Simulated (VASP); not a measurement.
# Rb (Im-3m) in VASP: a series of runs, part 2 of 2

VASP 6.6.1.

### 3 Relaxation of cell and atoms, LDA

This run uses another cell than the first one, of 88.04 Å³/atom.

File INCAR:

```
SYSTEM = Rb
ALGO = Normal
EDIFF = 1E-7
EDIFFG = -0.03
ENCUT = 500
GGA = CA
GGA_COMPAT = .False.
IBRION = 2
ISIF = 3
ISMEAR = 0
LASPH = .True.
LCHARG = .False.
LREAL = .False.
LWAVE = .False.
NELM = 120
NELMIN = 4
NSW = 80
PREC = Accurate
SIGMA = 0.02
```

File KPOINTS:

```
k-points
0
Gamma
  5 5 5
  0 0 0
```

File POSCAR:

```
Rb
1.0
   -2.8025000000      2.8025000000      2.8025000000
    2.8025000000     -2.8025000000      2.8025000000
    2.8025000000      2.8025000000     -2.8025000000
Rb
1
Direct
    0.0000000000      0.0000000000      0.0000000000
```

Potentials or basis: VASP PAW LDA potentials, release 64 (Rb_sv).

On the command line:

```console
> cat potpaw_LDA.64/Rb_sv/POTCAR > POTCAR
> mpirun -np 1 vasp_std > vasp.out
```

OUTCAR:

```text
SYSTEM = Rb
   EDIFF = 1E-7
   EDIFFG = -0.03
   ENCUT = 500
   GGA = CA
   IBRION = 2
   ISIF = 3
   ISMEAR = 0
   LASPH = .True.
   LREAL = .False.
   NELM = 120
   NELMIN = 4
   NSW = 80
   PREC = Accurate

 ion  position               nearest neighbor table
   1  0.000  0.000  0.000-

  LATTYP: Found a body centered cubic cell.
 ALAT       =     5.6050000000

  Lattice vectors:

 A1 = (  -2.8025000000,   2.8025000000,   2.8025000000)
 A2 = (   2.8025000000,  -2.8025000000,   2.8025000000)
 A3 = (   2.8025000000,   2.8025000000,  -2.8025000000)

Analysis of symmetry for initial positions (statically):
=====================================================================
 Subroutine PRICEL returns:
 Original cell was already a primitive cell.

 Routine SETGRP: Setting up the symmetry group for a
 body centered cubic supercell.

 Subroutine GETGRP returns: Found 48 space group operations
 (whereof 48 operations were pure point group operations)
 out of a pool of 48 trial point group operations.

The static configuration has the point symmetry O_h .

Analysis of symmetry for dynamics (positions and initial velocities):
=====================================================================
 Subroutine PRICEL returns:
 Original cell was already a primitive cell.

[... 124 lines left out ...]
  energy-cutoff  :      500.00
  volume of cell :       88.04
 maximum number of plane-waves:      2258
   NGX = 17   NGY = 17   NGZ = 17

--------------------------------------- Ionic step        1  -------------------------------------------

 number of electron       9.0000000 magnetization

 Free energy of the ion-electron system (eV)
  ---------------------------------------------------
  ext. energy  EPLUGINS =         0.00000000
  ---------------------------------------------------
  free energy    TOTEN  =        -1.04624109 eV

  energy without entropy =       -1.04431853  energy(sigma->0) =       -1.04527981

 E-fermi :  -0.0540     XC(G=0):  -5.7621

 val. band max:       -0.4551486465   @ k =   0.4000   0.0000   0.0000
 cond. band min:      -0.0471354558   @ k =  -0.4000   0.4000   0.2000
 fundamental gap:      0.4080131907
 Fermi energy:        -0.0540477981

 k-point     1 :       0.0000    0.0000    0.0000
  band No.  band energies     occupation
      1     -28.9152      2.00000
      2     -13.0119      2.00000
      3     -13.0119      2.00000
      4     -13.0119      2.00000
      5      -2.1636      2.00000
      6       3.4718      0.00000
      7       3.4718      0.00000
      8       3.4718      0.00000
[... 201 lines left out ...]
--------------------------------------- Ionic step        4  -------------------------------------------

 number of electron       9.0000000 magnetization

 Free energy of the ion-electron system (eV)
  ---------------------------------------------------
  ext. energy  EPLUGINS =         0.00000000
  ---------------------------------------------------
  free energy    TOTEN  =        -1.06057870 eV

  energy without entropy =       -1.05865615  energy(sigma->0) =       -1.05961742

 E-fermi :   0.2810     XC(G=0):  -6.1268

 val. band max:       -0.1574735219   @ k =   0.4000   0.0000   0.0000
 cond. band min:       0.2878904165   @ k =  -0.4000   0.4000   0.2000
 fundamental gap:      0.4453639383
 Fermi energy:         0.2809780742

 k-point     1 :       0.0000    0.0000    0.0000
  band No.  band energies     occupation
      1     -28.5278      2.00000
      2     -12.6041      2.00000
      3     -12.6041      2.00000
      4     -12.6041      2.00000
      5      -2.0306      2.00000
      6       3.9137      0.00000
      7       3.9137      0.00000
      8       3.9137      0.00000
[... 125 lines left out ...]
  FREE ENERGIE OF THE ION-ELECTRON SYSTEM (eV)
  ---------------------------------------------------
  free  energy   TOTEN  =        -1.0605787032 eV

  energy  without entropy=       -1.0586561459  energy(sigma->0) =       -1.05961742

 reached required accuracy - stopping structural energy minimisation
```

OSZICAR:

```text
N       E                     dE             d eps       ncg     rms          rms(c)
DAV:   1     0.450701269459E+02    0.45070E+02   -0.33547E+03   160   0.798E+02
DAV:   2     0.142315137494E+01   -0.43647E+02   -0.43591E+02   160   0.146E+02
DAV:   3    -0.101100043000E+01   -0.24342E+01   -0.24342E+01   248   0.377E+01
[... 36 lines left out ...]
DAV:   5    -0.106057906536E+01   -0.15225E-03   -0.22639E-04   248   0.152E-01    0.295E-02
DAV:   6    -0.106057899589E+01    0.69473E-07   -0.11274E-06   168   0.854E-03    0.284E-02
DAV:   7    -0.106057785908E+01    0.11368E-05   -0.39426E-06   216   0.169E-02    0.225E-03
DAV:   8    -0.106057869945E+01   -0.84036E-06   -0.11281E-06   264   0.112E-02    0.844E-04
DAV:   9    -0.106057870324E+01   -0.37988E-08   -0.59886E-09    88   0.613E-04
   4 F= -.10605787E+01 E0= -.10596174E+01  d E =-.143376E-01
```

Run time: 32 s. Hardware: 1 thread of Intel Xeon 8259CL, shared host; peak memory 0.17 GiB.

What came out:

- Free energy: -1.0606 eV
- Relaxed volume: 76.83 Å³/atom
- Relaxed cell: a = 4.639 Å, b = 4.639 Å, c = 4.639 Å, α = 109.47°, β = 109.47°, γ = 109.47°
- Space group after relaxing (to 0.1 Å): Im-3m (No. 229)
- Energy gained by relaxing: 14.3 meV/atom
- Ionic steps: 4
- Pressure after relaxing: 0.0 GPa
- Band gap on the k mesh: zero (an odd number of electrons rules out a gap without spin polarisation)

The path:
| step | energy change (eV) | largest force (eV/Å) | pressure (GPa) | volume (Å³) |
| --- | --- | --- | --- | --- |
| 1 | 0.0000 | 0.0000 | -0.38 | 88.04 |
| 2 | -0.0056 | 0.0000 | -0.31 | 85.44 |
| 3 | -0.0140 | 0.0000 | -0.07 | 78.70 |
| 4 | -0.0143 | 0.0000 | 0.01 | 76.83 |

Final structure:
```xyz
1
Lattice="-2.6781 2.6781 2.6781 2.6781 -2.6781 2.6781 2.6781 2.6781 -2.6781" Properties=species:S:1:pos:R:3 pbc="T T T"
Rb   -2.6781    2.6781    2.6781
```

LDA usually gives volumes a few per cent too small. Zero-point motion and thermal expansion aren't in these numbers.

The gap in the log of VASP goes by the Fermi energy; the results here count the filled bands.